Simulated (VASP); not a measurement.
# Be (Fm-3m) in VASP: a series of runs

Be is run at these levels: LDA, r2SCAN; tasks: electric field gradients.

All numbers are computed with VASP 6.6.1; they aren't measurements. Logs are shortened: lines on timing, memory, paths and dates and some standing lists are left out, and cuts for length are marked.

## Step 1: The cell of the first run

The structure is cubic, space group Fm-3m (No. 225). The conventional cell has a = 3.158 Å, b = 3.158 Å, c = 3.158 Å, α = 90.00°, β = 90.00°, γ = 90.00°. Be (site symmetry m-3m) has 12 Be at 2.23 Å within 3.0 Å.

## Step 2: Electric field gradients, LDA

Input file INCAR:

```
SYSTEM = Be
PREC = Accurate
ENCUT = 520
EDIFF = 1E-8
ISMEAR = -1
SIGMA = 0.08
LREAL = .False.
LASPH = .True.
NELM = 100
ALGO = Normal
ISIF = 2
LWAVE = .False.
LCHARG = .False.
LEFG = .True.
NBANDS = 7
```

Input file KPOINTS:

```
regular mesh
0
Gamma
  20 20 20
  0 0 0
```

Input file POSCAR:

```
Be
1.0
    0.0000000000      1.5789469876      1.5789469876
    1.5789469876      0.0000000000      1.5789469876
    1.5789469876      1.5789469876      0.0000000000
Be
1
Direct
    0.0000000000      0.0000000000      0.0000000000
```

Potentials or basis: VASP PAW LDA potentials, release 64 (Be).

Started as:

```
$ cat potpaw_LDA.64/Be/POTCAR > POTCAR
$ mpirun -np 1 vasp_std > vasp.out
```

OUTCAR:

```text
SYSTEM = Be
   PREC = Accurate
   ENCUT = 520
   EDIFF = 1E-8
   ISMEAR = -1
   LREAL = .False.
   LASPH = .True.
   NELM = 100
   ISIF = 2

 ion  position               nearest neighbor table
   1  0.000  0.000  0.000-

  LATTYP: Found a face centered cubic cell.
 ALAT       =     3.1578939752

  Lattice vectors:

 A1 = (   0.0000000000,   1.5789469876,   1.5789469876)
 A2 = (   1.5789469876,   0.0000000000,   1.5789469876)
 A3 = (   1.5789469876,   1.5789469876,   0.0000000000)

Analysis of symmetry for initial positions (statically):
=====================================================================
 Subroutine PRICEL returns:
 Original cell was already a primitive cell.

 Routine SETGRP: Setting up the symmetry group for a
 face centered cubic supercell.

 Subroutine GETGRP returns: Found 48 space group operations
 (whereof 48 operations were pure point group operations)
 out of a pool of 48 trial point group operations.

The static configuration has the point symmetry O_h .

Analysis of symmetry for dynamics (positions and initial velocities):
=====================================================================
 Subroutine PRICEL returns:
 Original cell was already a primitive cell.

 Routine SETGRP: Setting up the symmetry group for a
 face centered cubic supercell.

 Subroutine GETGRP returns: Found 48 space group operations
 (whereof 48 operations were pure point group operations)
 out of a pool of 48 trial point group operations.

The dynamic configuration has the point symmetry O_h .

 Subroutine INISYM returns: Found 48 space group operations
 (whereof 48 operations are pure point group operations),
 and found     1 'primitive' translations

----------------------------------------------------------------------------------------

                                     Primitive cell

  volume of cell :       7.8729

  direct lattice vectors                    reciprocal lattice vectors
     0.000000000  1.578946988  1.578946988    -0.316666743  0.316666743  0.316666743
     1.578946988  0.000000000  1.578946988     0.316666743 -0.316666743  0.316666743
     1.578946988  1.578946988  0.000000000     0.316666743  0.316666743 -0.316666743

  length of vectors
     2.232968244  2.232968244  2.232968244     0.548482888  0.548482888  0.548482888

  position of ions in fractional coordinates (direct lattice)
     0.000000000  0.000000000  0.000000000

  ion indices of the primitive-cell ions
   primitive index   ion index
                 1           1

----------------------------------------------------------------------------------------

 KPOINTS: regular mesh

Automatic generation of k-mesh.
 Grid dimensions read from file:
 generate k-points for:   20   20   20

 Generating k-lattice:

  Cartesian coordinates                     Fractional coordinates (reciprocal lattice)
    -0.015833337  0.015833337  0.015833337     0.050000000  0.000000000  0.000000000
     0.015833337 -0.015833337  0.015833337     0.000000000  0.050000000  0.000000000
     0.015833337  0.015833337 -0.015833337     0.000000000  0.000000000  0.050000000

  Length of vectors
     0.027424144  0.027424144  0.027424144

  Shift w.r.t. Gamma in fractional coordinates (k-lattice)
     0.000000000  0.000000000  0.000000000

 Subroutine IBZKPT returns following result:
 ===========================================

 Found    256 irreducible k-points:

 Following reciprocal coordinates:
            Coordinates               Weight
  0.000000  0.000000  0.000000      1.000000
  0.050000  0.000000  0.000000      8.000000
  0.100000  0.000000  0.000000      8.000000
  0.150000  0.000000  0.000000      8.000000
  0.200000  0.000000  0.000000      8.000000
  0.250000  0.000000  0.000000      8.000000
[... 16 lines left out ...]
 -0.400000  0.050000  0.000000     24.000000
 -0.350000  0.050000  0.000000     24.000000
 [... further k-points ...]
   k-points           NKPTS =    256   k-points in BZ     NKDIM =    256   number of bands    NBANDS=      7
   number of dos      NEDOS =    301   number of ions     NIONS =      1
   total plane-waves  NPLWV =   5832
   dimension x,y,z NGX =    18 NGY =   18 NGZ =   18
   dimension x,y,z NGXF=    36 NGYF=   36 NGZF=   36
   ions per type =               1
   NGX,Y,Z   is equivalent  to a cutoff of  13.40, 13.40, 13.40 a.u.
   NGXF,Y,Z  is equivalent  to a cutoff of  26.80, 26.80, 26.80 a.u.
 SYSTEM =  Be
   PREC   = accura    normal or accurate (medium, high low for compatibility)
   ISTART =      0    job   : 0-new  1-cont  2-samecut
   ICHARG =      2    charge: 1-file 2-atom 10-const
   ISPIN  =      1    spin polarized calculation?
   LNONCOLLINEAR =      F non collinear calculations
   LSORBIT =      F    spin-orbit coupling
   LASPH  =      T    aspherical Exc in radial PAW
   ENCUT  =  520.0 eV  38.22 Ry    6.18 a.u.   4.15  4.15  4.15*2*pi/ulx,y,z
   NELM   =    100;   NELMIN=  2; NELMDL= -5     # of ELM steps
   EDIFF  = 0.1E-07   stopping-criterion for ELM
   LREAL  =      F    real-space projection
   EDIFFG = 0.1E-06   stopping-criterion for IOM
   NSW    =      0    number of steps for IOM
   IBRION =     -1    ionic relax: 0-MD 1-quasi-New 2-CG
   NFREE  =      0    steps in history (QN), initial steepest desc. (CG)
   ISIF   =      2    stress and relaxation
   ISYM   =      2    0-nonsym 1-usesym 2-fastsym
   POTIM  = 0.5000    time-step for ionic-motion
   TEBEG  =    0.0;   TEEND  =   0.0 temperature during run
   PSTRESS=    0.0 pullay stress
   NELECT =       2.0000    total number of electrons
   NUPDOWN=      -1.0000    fix difference up-down
   EMIN   =  10.00;   EMAX   =-10.00  energy-range for DOS
   EFERMI =   0.00;   METHOD = LEGACY
   ISMEAR =    -1;   SIGMA  =   0.08  broadening in eV -4-tet -1-fermi 0-gaus
   EFERMI_NEDOS =   21; number of points for ismear=-14 and -15
   IALGO  =     38    algorithm
   IMIX   =      4    mixing-type and parameters
     AMIX     =   0.40;   BMIX     =  1.00
     AMIX_MAG =   1.60;   BMIX_MAG =  1.00
  volume/ion in A,a.u.               =       7.87        53.13
  Fermi-wavevector in a.u.,A,eV,Ry     =   1.036829  1.959323 14.626468  1.075015
  Thomas-Fermi vector in A             =   2.171239
   LORBIT       =      0    0 simple, 1 ext, 2 COOP (PROOUT), +10 PAW based schemes
   GGA     = CA    functional components
   LHFCALC =     F    Hartree Fock is set to
   AEXX    =    0.0000 exact exchange contribution
   IVDW    =     0    specifies the selected vdW correction
   LEPSILON=     F    determine dielectric tensor
   LRPA    =     F    only Hartree local field effects (RPA)
 non-spin polarized calculation
  energy-cutoff  :      520.00
  volume of cell :        7.87
 maximum number of plane-waves:       222
 NGX is ok and might be reduce to    18
   NGX =  9   NGY =  9   NGZ =  9

 number of electron       2.0000000 magnetization

 Free energy of the ion-electron system (eV)
  ---------------------------------------------------
  ext. energy  EPLUGINS =         0.00000000
  ---------------------------------------------------
  free energy    TOTEN  =        -4.12807990 eV

  energy without entropy =       -4.12622585  energy(sigma->0) =       -4.12715287

 E-fermi :   7.2898     XC(G=0): -10.6396

 val. band max:        7.2250534069   @ k =  -0.3500   0.3500   0.0000
 cond. band min:       7.4302342244   @ k =   0.5000   0.0000   0.0000
 fundamental gap:      0.2051808175
 Fermi energy:         7.2898024070

 k-point     1 :       0.0000    0.0000    0.0000
  band No.  band energies     occupation
      1      -4.4227      2.00000
      2      26.4033      0.00000
      3      26.4033      0.00000
      4      26.4033      0.00000
      5      36.4740      0.00000
      6      36.4740      0.00000
      7      36.4740      0.00000

 k-point     2 :       0.0500    0.0000    0.0000
  band No.  band energies     occupation
      1      -4.3412      2.00000
      2      25.7710      0.00000
      3      26.2666      0.00000
      4      26.2666      0.00000
      5      35.4462      0.00000
      6      36.7418      0.00000
      7      36.7418      0.00000
[... 201 lines left out ...]
 k-point    23 :      -0.4000    0.0500    0.0000
  band No.  band energies     occupation
      1       1.0147      2.00000
      2       9.0793      0.00000
      3      22.8621      0.00000
      4      23.7665      0.00000
      5      32.6505      0.00000
      6      34.1063      0.00000
      7      38.0360      0.00000

 k-point    24 :      -0.3500    0.0500    0.0000
  band No.  band energies     occupation
      1      -0.0673      2.00000
      2      10.9743      0.00000
      3      22.8382      0.00000
      4      24.1675      0.00000
      5      33.3988      0.00000
      6      34.5305      0.00000
      7      38.3655      0.00000

 [... further k-points ...]

------------------------ aborting loop because EDIFF is reached ----------------------------------------

  FORCE on cell =-STRESS in cart. coord.  units (eV):
  Direction    XX          YY          ZZ          XY          YZ          ZX
  --------------------------------------------------------------------------------------
  -------------------------------------------------------------------------------------
  Total       -0.2691178     -0.2691178     -0.2691178      0.0000000      0.0000000     -0.0000000
  in kB      -54.7671799    -54.7671799    -54.7671799      0.0000000      0.0000000     -0.0000000
  external PRESSURE =     -54.7671799 kB  Pullay stress =       0.0000000 kB

 VOLUME and BASIS-vectors are now :
 -----------------------------------------------------------------------------
  energy-cutoff  :      520.00
  volume of cell :        7.87
      direct lattice vectors                 reciprocal lattice vectors
     0.000000000  1.578946988  1.578946988    -0.316666743  0.316666743  0.316666743
     1.578946988  0.000000000  1.578946988     0.316666743 -0.316666743  0.316666743
     1.578946988  1.578946988  0.000000000     0.316666743  0.316666743 -0.316666743

 POSITION                                       TOTAL-FORCE (eV/Angst)
 -----------------------------------------------------------------------------------
      0.00000      0.00000      0.00000        -0.000000     -0.000000      0.000000
 -----------------------------------------------------------------------------------
    total drift:                                0.000000     -0.000000     -0.000000

  FREE ENERGIE OF THE ION-ELECTRON SYSTEM (eV)
  ---------------------------------------------------
  free  energy   TOTEN  =        -4.1280798981 eV

  energy  without entropy=       -4.1262258457  energy(sigma->0) =       -4.12715287

 Electric field gradients (V/A^2)
---------------------------------------------------------------------
 ion       V_xx      V_yy      V_zz      V_xy      V_xz      V_yz
---------------------------------------------------------------------
   1      -0.000     0.000     0.000     0.000     0.000     0.000
---------------------------------------------------------------------

 Electric field gradients after diagonalization (V/A^2)
 (convention: |V_zz| > |V_xx| > |V_yy|)
----------------------------------------------------------------------
 ion       V_xx      V_yy      V_zz     asymmetry (V_yy - V_xx)/ V_zz
----------------------------------------------------------------------
   1      -0.000    -0.000     0.000       0.000
----------------------------------------------------------------------

           NMR quadrupolar parameters

 Cq : quadrupolar parameter    Cq=e*Q*V_zz/h
 eta: asymmetry parameters     (V_yy - V_xx)/ V_zz
 Q  : nuclear electric quadrupole moment in mb (millibarn)
----------------------------------------------------------------------
 ion       Cq(MHz)       eta       Q (mb)
----------------------------------------------------------------------
   1       0.000       0.000       1.000
----------------------------------------------------------------------
```

Wall time 11 s (1 thread of Intel Xeon 6975P-C, shared host); peak memory 0.12 GiB.

What came out:

```yaml
Free_energy: -4.1281 eV
Pressure: -5.5 GPa
Band_gap_on_the_k_mesh: zero (band 1 reaches 8.23 eV, above the bottom of band 2 at 7.23 eV)
```

Caveat: without QUAD_EFG the Cq values of the log hold for a quadrupole moment of 1 mb, not for the nuclei.

## Step 3: Electric field gradients, r2SCAN

POSCAR is that of step 2.

Input file INCAR.step1:

```
ALGO     = Normal         # electronic algorithm
EDIFF    = 1E-4           # SCF threshold, eV
ENCUT    = 520            # plane-wave cutoff, eV
GGA      = PE             # functional
ISMEAR   = -1             # smearing method
LASPH    = T              # aspherical terms in the spheres
LCHARG   = F              # write CHGCAR
LREAL    = F              # projectors in reciprocal space
LWAVE    = T              # write WAVECAR
NBANDS   = 7              # bands
NELM     = 80             # most SCF steps
PREC     = Accurate       # precision mode
SIGMA    = 0.08           # smearing width, eV
```

Input file INCAR.step2:

```
ALGO     = Normal         # electronic algorithm
EDIFF    = 1E-8           # SCF threshold, eV
ENCUT    = 520            # plane-wave cutoff, eV
ISIF     = 2              # what is computed and relaxed
ISMEAR   = -1             # smearing method
ISTART   = 1            
LASPH    = T              # aspherical terms in the spheres
LCHARG   = F              # write CHGCAR
LEFG     = T            
LMIXTAU  = T            
LREAL    = F              # projectors in reciprocal space
LWAVE    = F              # write WAVECAR
METAGGA  = R2SCAN         # meta-GGA
NBANDS   = 7              # bands
NELM     = 80             # most SCF steps
PREC     = Accurate       # precision mode
SIGMA    = 0.08           # smearing width, eV
```

Input file KPOINTS:

```
k-points
0
Gamma
  20 20 20
```

Potentials or basis: VASP PAW PBE potentials, release 64 (Be).

Started as:

```
$ cat potpaw_PBE.64/Be/POTCAR > POTCAR
$ cp INCAR.step1 INCAR
$ mpirun -np 1 vasp_std > vasp.out
$ cp INCAR.step2 INCAR
$ mpirun -np 1 vasp_std > vasp.out
```

OUTCAR:

```text
EDIFF = 1E-8
   ENCUT = 520
   ISIF = 2
   ISMEAR = -1
   ISTART = 1
   LASPH = T
   LREAL = F
   METAGGA = R2SCAN
   NELM = 80
   PREC = Accurate

 ion  position               nearest neighbor table
   1  0.000  0.000  0.000-

  LATTYP: Found a face centered cubic cell.
 ALAT       =     3.1578939752

  Lattice vectors:

 A1 = (   0.0000000000,   1.5789469876,   1.5789469876)
[... 447 lines left out ...]
    total drift:                                0.000000     -0.000000     -0.000000

  FREE ENERGIE OF THE ION-ELECTRON SYSTEM (eV)
  ---------------------------------------------------
  free  energy   TOTEN  =        -4.2566950720 eV

  energy  without entropy=       -4.2540158464  energy(sigma->0) =       -4.25535546

 Electric field gradients (V/A^2)
---------------------------------------------------------------------
 ion       V_xx      V_yy      V_zz      V_xy      V_xz      V_yz
---------------------------------------------------------------------
   1      -0.000     0.000     0.000     0.000     0.000     0.000
---------------------------------------------------------------------

 Electric field gradients after diagonalization (V/A^2)
 (convention: |V_zz| > |V_xx| > |V_yy|)
----------------------------------------------------------------------
 ion       V_xx      V_yy      V_zz     asymmetry (V_yy - V_xx)/ V_zz
----------------------------------------------------------------------
   1      -0.000    -0.000     0.000       0.000
----------------------------------------------------------------------

           NMR quadrupolar parameters

 Cq : quadrupolar parameter    Cq=e*Q*V_zz/h
 eta: asymmetry parameters     (V_yy - V_xx)/ V_zz
 Q  : nuclear electric quadrupole moment in mb (millibarn)
----------------------------------------------------------------------
 ion       Cq(MHz)       eta       Q (mb)
----------------------------------------------------------------------
   1       0.000       0.000       1.000
----------------------------------------------------------------------
```

OSZICAR.step1:

```text
N       E                     dE             d eps       ncg     rms          rms(c)
DAV:   1    -0.240543930224E+01   -0.24054E+01   -0.11002E+03  3878   0.235E+02
DAV:   2    -0.371545798976E+01   -0.13100E+01   -0.12520E+01  5005   0.257E+01
DAV:   3    -0.371747674102E+01   -0.20188E-02   -0.20187E-02  4116   0.924E-01
DAV:   4    -0.371747706274E+01   -0.32172E-06   -0.32128E-06  5670   0.116E-02
DAV:   5    -0.371747706310E+01   -0.36002E-09   -0.19056E-10  3990   0.277E-05    0.789E-01
DAV:   6    -0.369547125130E+01    0.22006E-01   -0.26338E-03  4137   0.493E-01    0.485E-01
DAV:   7    -0.368691567417E+01    0.85556E-02   -0.24576E-03  4102   0.497E-01    0.258E-02
DAV:   8    -0.368691479015E+01    0.88402E-06   -0.21540E-06  3745   0.943E-03
   1 F= -.36869148E+01 E0= -.36857256E+01  d E =-.237846E-02
```

Run time: 58 s. Hardware: 1 thread of Intel Xeon 6975P-C, shared host; peak memory 0.12 GiB.

Results:

- Free energy: -4.2567 eV
- Pressure: 0.3 GPa
- Band gap on the k mesh: zero (band 1 reaches 8.75 eV, above the bottom of band 2 at 7.60 eV)

Levels at points of the mesh, in eV from the Fermi level:
```csv
k point,band 1,band 2,band 3,band 4
"(0.00, 0.00, 0.00)",-12.75,21.14,21.14,21.14
"(0.50, 0.00, 0.00)",-5.61,-0.05,17.97,17.97
"(0.50, 0.50, 0.00)",-2.75,3.92,10.39,10.39
```

Caveat: without QUAD_EFG the Cq values of the log hold for a quadrupole moment of 1 mb, not for the nuclei; the PAW data sets were made with another functional, which shifts forces and pressure a little.
